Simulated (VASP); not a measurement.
B: relaxation of cell and atoms with LDA

B:

```
CELL_PARAMETERS angstrom
1.58999 0.00000 0.00000
-0.79500 1.37697 0.00000
0.00000 0.00000 1.69544
ATOMIC_POSITIONS crystal
B 0.00000 0.00000 0.00000
```

This isn't the form of B at room conditions, which is rhombohedral.

| Item | Value |
| --- | --- |
| Program | VASP 6.6.1 |
| Task | relaxation of cell and atoms |
| Functional | LDA |
| Potentials or basis | VASP PAW LDA potentials, release 64 (B) |
| Cutoff | 500 eV |
| k mesh | 25 × 25 × 23 |
| Occupations | fermi-dirac, width 0.08 eV |
| Spin | no spin polarisation |
| Target pressure | 330 GPa |
| Dipole correction | no |
| Further INCAR settings | ALGO = Normal; EDIFF = 1e-07; IBRION = 2; EDIFFG = -0.005; NSW = 32; ISIF = 3 |

```yaml
Relaxed_volume: 3.72 Å³/atom
Relaxed_cell: a = 1.590 Å, b = 1.590 Å, c = 1.697 Å, α = 90.00°, β = 90.00°, γ = 120.00°
Space_group_after_relaxing_to_0.1_Å: P6/mmm (No. 191)
Energy_change_on_relaxing_the_run_minimises_the_enthalpy: -10.6 meV/atom
Ionic_steps: 5
Pressure_after_relaxing: 330.0 GPa
Band_gap_on_the_k_mesh: zero (an odd number of electrons rules out a gap without spin polarisation)
```

The path:
```
step  energy change (eV)  largest force (eV/Å)  pressure (GPa)  volume (Å³)
   1              0.0000                0.0000          331.61         3.71
   2             -0.0412                0.0000          325.21         3.73
   3             -0.0110                0.0000          329.91         3.72
   4             -0.0104                0.0000          330.06         3.72
   5             -0.0106                0.0000          330.00         3.72
```

Final structure:
```
B
1.0
     1.59036    0.00000    0.00000
    -0.79518    1.37729    0.00000
     0.00000    0.00000    1.69701
B
1
Direct
  0.00000 0.00000 0.00000
```

Levels at points of the mesh, in eV from the Fermi level:
```tsv
k point	band 1	band 2	band 3	band 4	band 5
(0.00, 0.00, 0.00)	-23.20	12.40	26.40	28.54	28.54
```

Run time: 19 s on 1 thread of Intel Xeon 8481C (shared host), peak memory 0.11 GiB.

Caveat: the cell is relaxed towards a set pressure, so the run minimises the enthalpy, not the energy; an odd number of electrons without spin polarisation forces a metal; a magnetic or distorted state may lie lower.
